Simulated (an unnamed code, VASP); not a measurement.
# AgC2 in VASP and in the unnamed code

```
Ag C
1.0
     2.98684    0.00000    0.00000
     0.00000    2.98684    0.00000
     0.00000    0.00000    4.17628
Ag C
1 2
Direct
  0.00000 0.00000 0.00000
  0.50000 0.50000 0.34721
  0.50000 0.50000 0.65279
```

Change from the starting cell: species swapped into the Ga2Cu type (P4/mmm, No. 123).

Alike in both runs: functional PBE; k mesh 7 × 7 × 4; occupations gaussian, width 0.2 eV; no spin polarisation.

The unnamed code relaxed the structure, and its values are those at the end. VASP's run is a single point on that final structure, the one shown.

|  | VASP | unnamed code |
| --- | --- | --- |
| version | VASP 6.6.1 | unnamed code |
| potentials or method | VASP PAW PBE potentials, release 64 (Ag_sv_GW, C) | scalar-relativistic, plane waves, PAW |
| plane-wave cutoff (eV) | 700 | 420 |
| valence electrons in the cell | 27 | 27 |

```tsv
	VASP	unnamed code	unnamed code less VASP
gap on the k mesh at the Fermi level (eV)	none	none	-
pressure (GPa)	0.2	0.3	+0.07
rms of the force components (eV/Å)	0.010	0.029	+0.0189
```

A gap of «none» marks a metal or a gap that the smearing closes. With one functional, cell and mesh, what is left measures potentials, basis and numerics.

The k mesh is coarse, so the values compare programs but aren't converged.

Run times:

|  | VASP | unnamed code |
| --- | --- | --- |
| wall time | not given | 4.2 s |
| run on | 1 core | 1 thread |
| processor | Intel Xeon Platinum 8375C (Ice Lake) | AMD EPYC 9R45 (Zen 5) |
| launch command | `mpirun -np 1 vasp_std > vasp.out` | `dft run input.yaml --threads 1 --pin off --max-ram 2560MiB --backend cpu --events-out ev --progress --plain --runs-dir out` |

Each run was timed once on a host shared with other jobs, which can slow it. The unnamed code's time covers its whole relaxation, of 9 steps. The unnamed code was a development build. These times show the scale of the cost.
